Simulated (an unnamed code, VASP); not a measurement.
**One calculation of MnAs, two programs**

The input INCAR:

```
ALGO = Normal ; EDIFF = 1E-7
EDIFFG = -0.01 ; ENCUT = 500
GGA = PE ; GGA_COMPAT = False
IBRION = 2 ; ISIF = 3
ISMEAR = 0 ; ISPIN = 2
LASPH = True ; LCHARG = False
LMAXMIX = 4 ; LORBIT = 11
LREAL = False ; LWAVE = False
MAGMOM = 3.95 -0.16 ; NELM = 200
NELMIN = 4 ; NSW = 100
PREC = Accurate ; SIGMA = 0.1
```

File KPOINTS:

```
k-points
0
Gamma
  16 16 16
```

Contents of POSCAR:

```
MnAs
1.0
    0.0000000000      2.8403158586      2.8403158586
    2.8403158586      0.0000000000      2.8403158586
    2.8403158586      2.8403158586      0.0000000000
Mn As
1 1
Direct
    0.0000000000      0.0000000000      0.0000000000
    0.2500000000      0.2500000000      0.2500000000
```

Input for the unnamed code:

```yaml
crystal:
  lattice:
    - [0.0, 2.8403158586, 2.8403158586]
    - [2.8403158586, 0.0, 2.8403158586]
    - [2.8403158586, 2.8403158586, 0.0]
  atoms:
    - { symbol: Mn, position: [0.0, 0.0, 0.0], spin: 3.95 }
    - { symbol: As, position: [0.25, 0.25, 0.25], spin: -0.16 }
basis:
  ecutwfc: 420
kpoints:
  mp_grid: { grid: [16, 16, 16] }
hamiltonian:
  xc: pbe
scf:
  occupations: { method: gaussian, width: 0.1 }
output:
  forces: true
  stress: true
  eigenvalues: true
  populations: true
magnetization:
  spin_polarized: true
relax:
  adjacent_minimum: "off"
  f_tol: 0.01
  max_steps: 80
  cell: { stress_tol: 0.05 }
```

Alike in both runs: task relaxation of cell and atoms; functional PBE; k mesh 16 × 16 × 16; occupations gaussian, width 0.1 eV; collinear spin.

|  | VASP | unnamed code |
| --- | --- | --- |
| version | VASP 6.6.1 | unnamed code |
| potentials or method | VASP PAW PBE potentials, release 64 (Mn_pv, As) | scalar-relativistic, plane waves, PAW |
| plane-wave cutoff (eV) | 500 | 420 |
| valence electrons in the cell | 18 | 30 |

```tsv
	VASP	unnamed code	unnamed code less VASP
gap on the k mesh at the Fermi level, each at its own relaxed structure (eV)	none	none	-
net moment per atom (μB)	1.89	1.89	+0.002
size of the moment on the site where the two differ most (μB)	3.69	3.57	-0.125
relaxed volume (Å³/atom)	22.86	22.82	-0.039
relaxed length of the cell vector where the two differ most in proportion (Å)	4.014	4.011	-0.0023
```

Site moments also hang on the region over which each program counts them. A gap of «none» marks a metal or a gap that the smearing closes. VASP's potentials hold 18 valence electrons a cell and the unnamed code's 30, so a difference there can come from the potentials and not from the codes.

How long it took:

- unnamed code: 137 s of wall time on 1 thread of an Arm Neoverse V2, started by `dft run input.yaml --threads 1 --pin off --max-ram 2560MiB --backend cpu --events-out ev --progress --plain --runs-dir out`.

Each time is that of a single run on a shared host, so it is rough. The unnamed code's time covers its whole relaxation, of 4 steps. The unnamed code was a development build.
